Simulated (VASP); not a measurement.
# Ta in VASP: further runs, part 2 of 2

VASP 6.6.1. The steps go on from the part before.

**4. Relaxation of cell and atoms, PBE (atoms taken out)**

File INCAR:

```
ALGO = Normal
EDIFF = 1E-6
EDIFFG = -0.025
ENCUT = 600
GGA = PE
IBRION = 2
ISIF = 3
ISMEAR = 0
LASPH = True
LCHARG = False
LREAL = False
LWAVE = False
NELM = 80
NSW = 90
PREC = Accurate
SIGMA = 0.1
```

File KPOINTS:

```
k-points
0
Gamma
  10 10 10
```

File POSCAR:

```
Ta
1.0
    3.3180188621      0.0000000000      0.0000000000
    0.0000000000      3.3180188621      0.0000000000
    0.0000000000      0.0000000000      3.3216350965
Ta
2
Direct
    0.5000000000      0.0000000000      0.7499924323
    0.0000000000      0.5000000000      0.2500075677
```

Potentials or basis: VASP PAW PBE potentials, release 64 (Ta_pv).

Run with:

```console
> cat potpaw_PBE.64/Ta_pv/POTCAR > POTCAR
> mpirun -np 1 vasp_std > vasp.out
```

OUTCAR:

```text
EDIFF = 1E-6
   EDIFFG = -0.025
   ENCUT = 600
   GGA = PE
   IBRION = 2
   ISIF = 3
   ISMEAR = 0
   LASPH = True
   LREAL = False
   NELM = 80
   NSW = 90
   PREC = Accurate

 ion  position               nearest neighbor table
   1  0.500  0.000  0.750-   2 2.87   2 2.87   2 2.87   2 2.87   2 2.87   2 2.87   2 2.87   2 2.87

   2  0.000  0.500  0.250-   1 2.87   1 2.87   1 2.87   1 2.87   1 2.87   1 2.87   1 2.87   1 2.87

  LATTYP: Found a simple tetragonal cell.
 ALAT       =     3.3180188621
 C/A-ratio  =     1.0010898776

  Lattice vectors:

 A1 = (   3.3180188621,   0.0000000000,   0.0000000000)
 A2 = (   0.0000000000,   3.3180188621,   0.0000000000)
 A3 = (   0.0000000000,   0.0000000000,   3.3216350965)

Analysis of symmetry for initial positions (statically):
=====================================================================
 Subroutine PRICEL returns:
 Original cell was already a primitive cell.

 Routine SETGRP: Setting up the symmetry group for a
 simple tetragonal supercell.

 Subroutine GETGRP returns: Found 16 space group operations
 (whereof  8 operations were pure point group operations)
 out of a pool of 16 trial point group operations.

The static configuration has the point symmetry D_2d.
 The point group associated with its full space group is D_4h.

Analysis of symmetry for dynamics (positions and initial velocities):
=====================================================================
 Subroutine PRICEL returns:
[... 237 lines left out ...]
  ---------------------------------------------------
  free energy    TOTEN  =       -23.63499609 eV

  energy without entropy =      -23.62290815  energy(sigma->0) =      -23.62895212

 E-fermi :   5.3389     XC(G=0): -12.5323

 val. band max:        5.3326158210   @ k =   0.4000   0.3000   0.0000
 cond. band min:       5.3449008606   @ k =   0.3000   0.1000   0.1000
 fundamental gap:      0.0122850396
 Fermi energy:         5.3389212856

 k-point     1 :       0.0000    0.0000    0.0000
  band No.  band energies     occupation
      1     -28.5793      2.00000
      2     -28.5773      2.00000
      3     -28.5773      2.00000
      4     -27.8036      2.00000
      5     -27.8033      2.00000
      6     -27.8033      2.00000
      7      -2.5018      2.00000
      8       1.6437      2.00000
      9       1.6461      2.00000
     10       6.0726      0.00000
     11       6.0726      0.00000
     12       6.0826      0.00000
     13       9.2825      0.00000
     14       9.2962      0.00000
[... 401 lines left out ...]
      2     -28.4849      2.00000
      3     -28.4311      2.00000
      4     -28.0495      2.00000
      5     -27.8888      2.00000
      6     -27.8284      2.00000
      7      -1.4627      2.00000
      8       2.2132      2.00000
      9       2.3728      2.00000
     10       5.5998      0.00022
     11       5.8203      0.00000
     12       6.9827      0.00000
     13       8.2536      0.00000
     14       8.6758      0.00000
     15       8.6894      0.00000

 [... further k-points ...]

------------------------ aborting loop because EDIFF is reached ----------------------------------------

  FORCE on cell =-STRESS in cart. coord.  units (eV):
  Direction    XX          YY          ZZ          XY          YZ          ZX
  --------------------------------------------------------------------------------------
  -------------------------------------------------------------------------------------
  Total        0.0099765      0.0099765     -0.0178744      0.0000000      0.0000000     -0.0000000
  in kB        0.4361664      0.4361664     -0.7814536      0.0000000      0.0000000     -0.0000000
  external PRESSURE =       0.0302931 kB  Pullay stress =       0.0000000 kB
[... 17 lines left out ...]
  FREE ENERGIE OF THE ION-ELECTRON SYSTEM (eV)
  ---------------------------------------------------
  free  energy   TOTEN  =       -23.6349960882 eV

  energy  without entropy=      -23.6229081518  energy(sigma->0) =      -23.62895212

 reached required accuracy - stopping structural energy minimisation
```

CONTCAR:

```text
Ta
   1.00000000000000
     3.3206996497863046    0.0000000000000000    0.0000000000000000
     0.0000000000000000    3.3206996497863046    0.0000000000000000
     0.0000000000000000    0.0000000000000000    3.3233697931637645
  Ta
     2
Direct
     0.5000000000000000    0.0000000000000000    0.7499943010710554
     0.0000000000000000    0.5000000000000000    0.2500056989289446

  0.00000000E+00  0.00000000E+00  0.00000000E+00
  0.00000000E+00  0.00000000E+00  0.00000000E+00
```

It took 50 s on 1 thread of Intel Xeon 6975P-C (Granite Rapids), shared host; peak memory 0.21 GiB.

What came out:

```
Free energy                           : -23.6350 eV
Relaxed volume                        : 18.32 Å³/atom
Relaxed cell                          : a = 3.321 Å, b = 3.321 Å, c = 3.323 Å, α = 90.00°, β = 90.00°, γ = 90.00°
Space group after relaxing (to 0.1 Å) : Im-3m (No. 229)
Energy gained by relaxing             : 0.1 meV/atom
Ionic steps                           : 3
Pressure after relaxing               : 0.0 GPa
Band gap on the k mesh                : zero (bands 11 and 12 overlap by 2.73 eV)
```

Stress tensor (GPa, compression positive):
```
 0.04  0.00  0.00
 0.00  0.04  0.00
 0.00  0.00 -0.08
```

The path:
| step | energy change (eV) | largest force (eV/Å) | pressure (GPa) | volume (Å³) |
| --- | --- | --- | --- | --- |
| 1 | 0.0000 | 0.0004 | 0.42 | 36.57 |
| 2 | 0.0004 | 0.0001 | -0.96 | 36.82 |
| 3 | -0.0001 | 0.0003 | 0.00 | 36.65 |

Final structure:
```
CELL_PARAMETERS angstrom
3.32070 0.00000 0.00000
0.00000 3.32070 0.00000
0.00000 0.00000 3.32337
ATOMIC_POSITIONS crystal
Ta 0.50000 0.00000 0.74999
Ta 0.00000 0.50000 0.25001
```

Caveat: the cell differs from its parent crystal (atoms taken out); spin-orbit coupling is left out, which moves the levels of the heavy elements.

**5. The runs side by side**

| task | cell | k mesh | cutoff (eV) | gap on the mesh (eV) | pressure (GPa) |
| --- | --- | --- | --- | --- | --- |
| single point | a = 3.377, b = 3.377, c = 3.436 Å, 2 atoms, atomic positions A | 6 × 6 × 6 | 520 | none | -11.1 |
| single point | a = 3.321, b = 3.321, c = 3.320 Å, 2 atoms, atomic positions B | 10 × 10 × 10 | 520 | none | 0.1 |
| relaxation of cell and atoms | relaxed from a = 3.318, b = 3.318, c = 3.322 Å, 2 atoms, atomic positions B | 10 × 10 × 10 | 600 | none | 0.0 |

Alike in all rows: level PBE; potentials or basis VASP PAW PBE potentials, release 64 (Ta_pv); no spin polarisation; smearing gaussian 0.1 eV.

Caveats: spin-orbit coupling is left out, which moves the levels of the heavy elements; the cell stands under tension (at least some runs).

Total energies depend on the potentials used, so only differences within one code and one set of settings carry meaning.
